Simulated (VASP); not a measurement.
Set up this calculation in VASP 6.6.1, as the native input.

```yaml
Task: single point
Functional: PBEsol
Potentials_or_basis: VASP PAW PBE potentials, release 64 (Sr_sv, Al, Pd)
Cutoff: 500 eV
k_mesh: 4 × 4 × 4
Occupations: gaussian, width 0.1 eV
Spin: no spin polarisation
Dipole_correction: no
Further_INCAR_settings: ALGO = Normal; EDIFF = 1e-06; NBANDS = 54
```

The structure of Sr2AlPd2 lies in POSCAR:

```
Sr2AlPd2
1.0
    0.0000000000      7.7912000000      3.0218500000
    5.2072500000      0.0000000000      3.0218500000
    5.2072500000      7.7912000000      0.0000000000
Sr Al Pd
4 2 4
Direct
    0.2596800000      0.6936200000      0.6416000000
    0.6936200000      0.2596800000      0.4051000000
    0.8449000000      0.6084000000      0.5563800000
    0.6084000000      0.8449000000      0.9903200000
    0.0000000000      0.0000000000      0.0000000000
    0.2500000000      0.2500000000      0.2500000000
    0.6864200000      0.2535800000      0.0690000000
    0.2535800000      0.6864200000      0.9910000000
    0.2590000000      0.1810000000      0.9964200000
    0.1810000000      0.2590000000      0.5635800000
```

The input as run:

INCAR

```
SYSTEM = Sr2AlPd2
PREC = Accurate ; ENCUT = 500
EDIFF = 1E-6 ; ISMEAR = 0
SIGMA = 0.1 ; LREAL = .False.
LASPH = .True. ; NELM = 120
ALGO = Normal ; ISIF = 2
LWAVE = .False. ; LCHARG = .False.
GGA = PS ; NBANDS = 54
GGA_COMPAT = .False.
```

KPOINTS

```
Automatic mesh
0
Gamma
  4 4 4
  0 0 0
```

Potentials or basis: VASP PAW PBE potentials, release 64 (Sr_sv, Al, Pd).

Launch:

```console
$ cat potpaw_PBE.64/Sr_sv/POTCAR potpaw_PBE.64/Al/POTCAR potpaw_PBE.64/Pd/POTCAR > POTCAR
$ mpirun -np 1 vasp_std > vasp.out
```

It gave:

```
Pressure               : -1.5 GPa
Largest force          : 0.067 eV/Å
Band gap on the k mesh : zero (bands 43 and 44 overlap by 0.78 eV)
```

Caveat: the PAW data sets were made with another functional, which shifts forces and pressure a little.

Wall time 12 min on 1 thread of Intel Xeon 8481C, on a shared host, peak memory 0.6 GiB.
